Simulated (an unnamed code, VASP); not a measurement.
## Ti: VASP beside the unnamed code

```
Ti
1.0
    -1.64100    1.64100    1.64100
     1.64100   -1.64100    1.64100
     1.64100    1.64100   -1.64100
Ti
1
Direct
  0.00000 0.00000 0.00000
```

Alike in both runs: task single point; functional HSE06; k mesh 8 × 8 × 8; occupations fermi-dirac, width 0.05 eV; no spin polarisation.

```csv
,VASP,unnamed code
version,VASP 6.6.1,unnamed code
potentials or method,"VASP PAW PBE potentials, release 64 (Ti_sv)",unnamed-code PAW
plane-wave cutoff (eV),520,420
valence electrons in the cell,12,12
```

```csv
,VASP,unnamed code,unnamed code less VASP
gap on the k mesh at the Fermi level (eV),none,none,-
pressure (GPa),-3.6,-3.1,+0.48
```

A gap of «none» marks a metal or a gap that the smearing closes.

Run times:

|  | VASP | unnamed code |
| --- | --- | --- |
| wall time | not given | 22 s |
| run on | 1 core | 2 threads |
| processor | AMD EPYC 9R14 (Zen 4) | AMD EPYC 7R13 (Zen 3) |
| GPUs | none | 1 NVIDIA H100 GPU |
| launch command | `mpirun -np 1 vasp_std > vasp.out` | not recorded |

Each run was timed once on a host shared with other jobs, which can slow it. A time includes anything else that the run computed. The unnamed code was a development build. These times show the scale of the cost.
